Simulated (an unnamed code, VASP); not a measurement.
**Two plane-wave programs on Mg**

Contents of POSCAR:

```
Mg
1.0
    0.0000000000      2.9468562911      2.9468562911
    2.9468562911      0.0000000000      2.9468562911
    2.9468562911      2.9468562911      0.0000000000
Mg
2
Direct
    0.5000000000      0.5000000000      0.5000000000
    0.7500000000      0.7500000000      0.7500000000
```

The input INCAR.step1:

```
PREC = Accurate
ENCUT = 600
ISMEAR = 0
SIGMA = 0.1
LREAL = F
LASPH = T
NELM = 80
GGA = PE
ALGO = Normal
EDIFF = 1E-4
LWAVE = T
LCHARG = F
```

INCAR.step2

```
PREC = Accurate
ENCUT = 600
EDIFF = 1E-7
ISMEAR = 0
SIGMA = 0.1
LREAL = F
LASPH = T
NELM = 80
ALGO = Normal
ISIF = 3
LWAVE = F
LCHARG = F
METAGGA = R2SCAN
LMIXTAU = T
IBRION = 2
NSW = 90
EDIFFG = -0.04
ISTART = 1
```

File KPOINTS:

```
regular mesh
0
Gamma
  6 6 6
```

Input for the unnamed code:

```yaml
crystal:
  lattice:
    - [0.0, 2.9468562911, 2.9468562911]
    - [2.9468562911, 0.0, 2.9468562911]
    - [2.9468562911, 2.9468562911, 0.0]
  atoms:
    - { symbol: Mg, position: [0.5, 0.5, 0.5] }
    - { symbol: Mg, position: [0.75, 0.75, 0.75] }
basis:
  ecutwfc: 500
kpoints:
  mp_grid: { grid: [6, 6, 6] }
hamiltonian:
  xc: r2scan
scf:
  occupations: { method: gaussian, width: 0.1 }
  lower_state_search: "off"
output:
  forces: true
  stress: true
  eigenvalues: true
relax:
  adjacent_minimum: "off"
  f_tol: 0.04
  max_steps: 70
  cell: { stress_tol: 0.4 }
```

Alike in both runs: task relaxation of cell and atoms; functional r2SCAN; k mesh 6 × 6 × 6; occupations gaussian, width 0.1 eV; no spin polarisation.

|  | VASP | unnamed code |
| --- | --- | --- |
| version | VASP 6.6.1 | unnamed code |
| potentials or method | VASP PAW PBE potentials, release 64 (Mg), cutoff 600 eV | scalar-relativistic, plane waves, PAW |
| valence electrons in the cell | 4 | 20 |

|  | VASP | unnamed code | unnamed code less VASP |
| --- | --- | --- | --- |
| gap on the k mesh at the Fermi level, each at its own relaxed structure (eV) | none | none | - |
| relaxed volume (Å³/atom) | 41.05 | 40.97 | -0.079 |
| relaxed cell length with the largest relative difference (Å) | 4.879 | 4.875 | -0.0031 |

VASP's potentials were made for PBE, not for r2SCAN. A gap of «none» marks a metal or a gap that the smearing closes. VASP's potentials hold 4 valence electrons a cell and the unnamed code's 20, so a difference there can come from the potentials and not from the codes.

Noted on VASP's run: the volume moved by over 15 %.
